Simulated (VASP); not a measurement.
Wanted: the native input for a VASP 6.6.1 run.

```yaml
Task: single point
Functional: revPBE
Potentials_or_basis: VASP PAW PBE potentials, release 64 (Cs_sv, Li_sv, Cr_pv, Te, S)
Cutoff: 520 eV
k_mesh: 5 × 5 × 5
Occupations: fermi-dirac, width 0.05 eV
Spin: collinear spin, ferromagnetic start
Starting_moments: "[0.0, 0.0, 3.0, 3.0, 0.0, 0.0, 0.0, 0.0, 0.0] μB"
Dipole_correction: no
Further_INCAR_settings: ALGO = Normal; EDIFF = 1e-07; NBANDS = 47
```

The structure of CsLiCr2Te2S3 lies in POSCAR:

```
CsLiCr2Te2S3
1.0
    3.3192900000      1.9163900000      6.8798200000
   -3.3192900000      1.9163900000      6.8798200000
    0.0000000000     -3.8327900000      6.8798200000
Cs Li Cr Te S
1 1 2 2 3
Direct
    0.0000000000      0.0000000000      0.0000000000
    0.5000000000      0.5000000000      0.5000000000
    0.7984800000      0.7984800000      0.7984800000
    0.2015200000      0.2015200000      0.2015200000
    0.6799000000      0.6799000000      0.6799000000
    0.3201000000      0.3201000000      0.3201000000
    0.1362600000      0.8637400000      0.5000000000
    0.5000000000      0.1362600000      0.8637400000
    0.8637400000      0.5000000000      0.1362600000
```

These files were run (other wordings do the same):

INCAR

```
PREC = Accurate
ENCUT = 520
EDIFF = 1E-7
ISMEAR = -1
SIGMA = 0.05
LREAL = False
LASPH = True
NELM = 150
ALGO = Normal
ISIF = 2
LWAVE = False
LCHARG = False
ISPIN = 2
MAGMOM = 0 0 3 3 0 0 0 0 0
LORBIT = 11
LMAXMIX = 4
GGA = RE
NBANDS = 47
```

KPOINTS

```
regular mesh
0
Gamma
  5 5 5
```

Potentials or basis: VASP PAW PBE potentials, release 64 (Cs_sv, Li_sv, Cr_pv, Te, S).

Command:

```sh
$ cat potpaw_PBE.64/Cs_sv/POTCAR potpaw_PBE.64/Li_sv/POTCAR potpaw_PBE.64/Cr_pv/POTCAR potpaw_PBE.64/Te/POTCAR potpaw_PBE.64/S/POTCAR > POTCAR
$ mpirun -np 1 vasp_std > vasp.out
```

Results of the run:

```yaml
Largest_force: 0.090 eV/Å
Band_gap_on_the_k_mesh: zero (filled and empty bands overlap)
Net_moment: 4.00 μB per cell
Site_moments: Cs -0.01; Li +0.00; Cr +2.37; Te -0.25; S -0.09 μB
Valence_electrons_inside_the_program's_atomic_spheres: Cs 6.59; Li 2.05; Cr 10.79; Te 3.40; S 3.76
```

Caveat: the PAW data sets were made with another functional, which shifts forces and pressure a little; spin-orbit coupling is left out, which moves the levels of the heavy elements; the run started ferromagnetic, and an antiferromagnetic order may lie lower in energy.

Wall time 26 min on 1 thread of Oxide Virtual Turin-like Processor, with other jobs on the host, peak memory 0.86 GiB.
